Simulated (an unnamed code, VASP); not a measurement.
## Two plane-wave programs on GaCo

The input INCAR:

```
SYSTEM = GaCo
ALGO = Normal ; EDIFF = 1E-7
EDIFFG = -0.001 ; ENCUT = 600
GGA = PE ; IBRION = 2
ISIF = 3 ; ISMEAR = 0
ISPIN = 2 ; LASPH = .TRUE.
LCHARG = .FALSE. ; LMAXMIX = 4
LORBIT = 11 ; LREAL = .FALSE.
LWAVE = .FALSE. ; MAGMOM = -0.01 0.18
NELM = 150 ; NSW = 80
PREC = Accurate ; SIGMA = 0.2
```

The input KPOINTS:

```
k-points
0
G
  14 14 14
  0 0 0
```

The input POSCAR:

```
GaCo
1.0
    2.8817644530      0.0000000000      0.0000000000
    0.0000000000      2.8817644530      0.0000000000
    0.0000000000      0.0000000000      2.8817644530
Ga Co
1 1
Direct
    0.5000000000      0.5000000000      0.5000000000
    0.0000000000      0.0000000000      0.0000000000
```

Input for the unnamed code:

```yaml
crystal:
  lattice:
    - [2.881764453, 0.0, 0.0]
    - [0.0, 2.881764453, 0.0]
    - [0.0, 0.0, 2.881764453]
  atoms:
    - { symbol: Ga, position: [0.5, 0.5, 0.5], spin: -0.01 }
    - { symbol: Co, position: [0.0, 0.0, 0.0], spin: 0.18 }
basis:
  ecutwfc: 420
kpoints:
  mp_grid: { grid: [14, 14, 14] }
hamiltonian:
  xc: pbe
scf:
  occupations: { method: gaussian, width: 0.2 }
output:
  forces: true
  stress: true
  eigenvalues: true
  populations: true
magnetization:
  spin_polarized: true
relax:
  adjacent_minimum: "off"
  f_tol: 0.001
  max_steps: 60
  cell: { stress_tol: 0.01 }
```

Alike in both runs: task relaxation of cell and atoms; functional PBE; k mesh 14 × 14 × 14; occupations gaussian, width 0.2 eV; collinear spin.

|  | VASP | unnamed code |
| --- | --- | --- |
| version | VASP 6.6.1 | unnamed code |
| potentials or method | VASP PAW PBE potentials, release 64 (Ga_d, Co) | scalar-relativistic, plane waves, PAW |
| plane-wave cutoff (eV) | 600 | 420 |
| valence electrons in the cell | 22 | 30 |

```csv
,VASP,unnamed code,unnamed code less VASP
"gap on the k mesh at the Fermi level, each at its own relaxed structure (eV)",none,none,-
net moment per atom (μB),0.00,0.00,0.000
relaxed volume (Å³/atom),11.98,11.97,-0.011
relaxed length of the cell vector where the two differ most in proportion (Å),2.883,2.882,-0.0009
```

A gap of «none» marks a metal or a gap that the smearing closes. VASP's potentials hold 22 valence electrons a cell and the unnamed code's 30, so a difference there can come from the potentials and not from the codes. The unnamed code's warnings: seeded moment not kept.

Run times:

|  | unnamed code | VASP |
| --- | --- | --- |
| wall time | 38 s | not given |
| run on | 1 thread | 1 core |
| processor | Arm Neoverse V2 | Intel Xeon 6975P-C (Granite Rapids) |
| launch command | `dft run input.yaml --threads 1 --pin off --max-ram 2560MiB --backend cpu --events-out ev --progress --plain --runs-dir out` | `mpirun -np 1 vasp_std > vasp.out` |

Each run was timed once on a host shared with other jobs, which can slow it. The unnamed code's time covers its whole relaxation, of 4 steps. The unnamed code was a development build. These times show the scale of the cost.
